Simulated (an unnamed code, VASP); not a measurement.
# Two plane-wave programs on TiO

```
CELL_PARAMETERS angstrom
3.03100 0.00000 0.00000
-1.51550 2.62492 0.00000
0.00000 0.00000 3.23770
ATOMIC_POSITIONS crystal
Ti 0.66667 0.33333 0.00000
O 0.00000 0.00000 0.36101
```

Alike in both runs: task single point; functional r2SCAN; k mesh 12 × 12 × 10; occupations gaussian, width 0.03 eV; no spin polarisation.

|  | VASP | unnamed code |
| --- | --- | --- |
| version | VASP 6.6.1 | unnamed code |
| potentials or method | VASP PAW PBE potentials, release 64 (Ti_sv, O), cutoff 660 eV | scalar-relativistic, plane waves, PAW |
| valence electrons in the cell | 18 | 18 |

```csv
,VASP,unnamed code,unnamed code less VASP
gap on the k mesh at the Fermi level (eV),none,none,-
pressure (GPa),-24.8,-25.3,-0.53
"traceless stress, the component that is largest in VASP (GPa)",-4.27,-4.17,+0.098
rms of the force components (eV/Å),0.717,0.676,-0.0414
```

VASP's potentials were made for PBE, not for r2SCAN. Atom by atom the forces differ by 0.041 eV/Å (rms over components). A gap of «none» marks a metal or a gap that the smearing closes. With one functional, cell and mesh, what is left measures potentials, basis and numerics.

Cost of the runs:

|  | VASP | unnamed code |
| --- | --- | --- |
| wall time | not given | 15 s |
| run on | 1 core | 1 thread |
| processor | Intel Xeon 8259CL | AMD EPYC (Zen 3) |
| launch command | `mpirun -np 1 vasp_std > vasp.out` | `dft run input.yaml --threads 1 --pin off --max-ram 2560MiB --backend cpu --events-out ev --progress --plain --runs-dir out` |

Each run was timed once on a shared host, so it is rough. A time includes anything else that the run computed. The unnamed code was a development build.
